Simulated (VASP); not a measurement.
Input of a VASP 6.6.1 run:

INCAR

```
ALGO     = Normal         # electronic algorithm
EDIFF    = 1E-6           # SCF threshold, eV
ENCUT    = 520            # plane-wave cutoff, eV
GGA      = PS             # functional
ISIF     = 2              # what is computed and relaxed
ISMEAR   = -1             # smearing method
LASPH    = T              # aspherical terms in the spheres
LCHARG   = F              # write CHGCAR
LREAL    = F              # projectors in reciprocal space
LWAVE    = F              # write WAVECAR
NBANDS   = 19             # bands
NELM     = 80             # most SCF steps
PREC     = Accurate       # precision mode
SIGMA    = 0.05           # smearing width, eV
```

Contents of KPOINTS:

```
k-points
0
Gamma
  14 14 7
```

Contents of POSCAR:

```
Cd
1.0
    2.9788725081      0.0000000000      0.0000000000
   -1.4894362540      2.5797792666      0.0000000000
    0.0000000000      0.0000000000      5.4491205000
Cd
2
Direct
    0.3333333333      0.6666666667      0.2500000000
    0.6666666667      0.3333333333      0.7500000000
```

Potentials or basis: VASP PAW PBE potentials, release 64 (Cd).

Run with:

```console
$ cat potpaw_PBE.64/Cd/POTCAR > POTCAR
$ mpirun -np 1 vasp_std > vasp.out
```

Problem. What does it give for the pressure?

Solution. 0.2 GPa.

Problem. Predict the band gap on the k mesh.

Solution. Zero (bands 12 and 13 overlap by 3.83 eV).

Stress tensor (GPa, compression positive):
```
 0.30  0.00  0.00
 0.00  0.30  0.00
 0.00  0.00 -0.12
```

Caveat: the cell differs from its parent crystal (zz strain of -3 %); the PAW data sets were made with another functional, which shifts forces and pressure a little.

Run time: the PBEsol single point behind this (2 atoms in its input) took 30 s on one MPI rank of Intel Xeon 6975P-C (Granite Rapids). The host was shared with other jobs.
